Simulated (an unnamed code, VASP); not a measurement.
# One calculation of Er, two programs

File INCAR:

```
SYSTEM = Er
ALGO = All ; EDIFF = 1E-6
ENCUT = 690 ; GGA = PE
GGA_COMPAT = .False. ; ISEARCH = 1
ISIF = 2 ; ISMEAR = 0
KPAR = 4 ; LASPH = .True.
LCHARG = .True. ; LMAXMIX = 6
LREAL = .False. ; LVHAR = .True.
LWAVE = .False. ; NBANDS = 17
NELM = 300 ; PREC = Accurate
SIGMA = 0.05
```

Contents of KPOINTS:

```
k-points
0
Gamma
  14 14 14
  0 0 0
```

The input POSCAR:

```
Er
1.0
    0.0000000000      2.5609923835      2.5609923835
    2.5609923835      0.0000000000      2.5609923835
    2.5609923835      2.5609923835      0.0000000000
Er
1
Direct
    0.0000000000      0.0000000000      0.0000000000
```

Input for the unnamed code:

```yaml
crystal:
  lattice:
    - [0.0, 2.5609923835, 2.5609923835]
    - [2.5609923835, 0.0, 2.5609923835]
    - [2.5609923835, 2.5609923835, 0.0]
  atoms:
    - { symbol: Er, position: [0.0, 0.0, 0.0] }
basis:
  ecutwfc: 420
  ecutrho_ratio: 4
kpoints:
  mp_grid: { grid: [14, 14, 14] }
hamiltonian:
  xc: pbe
scf:
  occupations: { method: gaussian, width: 0.05 }
output:
  forces: true
  stress: true
  eigenvalues: true
```

Alike in both runs: task single point; functional PBE; k mesh 14 × 14 × 14; occupations gaussian, width 0.05 eV; no spin polarisation.

|  | VASP | unnamed code |
| --- | --- | --- |
| version | VASP 6.6.1 | unnamed code |
| potentials or method | VASP PAW PBE potentials, release 64 (Er) | scalar-relativistic, plane waves, PAW |
| plane-wave cutoff (eV) | 690 | 420 |
| valence electrons in the cell | 22 | 22 |

```csv
,VASP,unnamed code,unnamed code less VASP
gap on the k mesh at the Fermi level (eV),none,none,-
pressure (GPa),-0.2,0.0,+0.24
```

A gap of «none» marks a metal or a gap that the smearing closes.

Spin-orbit coupling is off throughout.
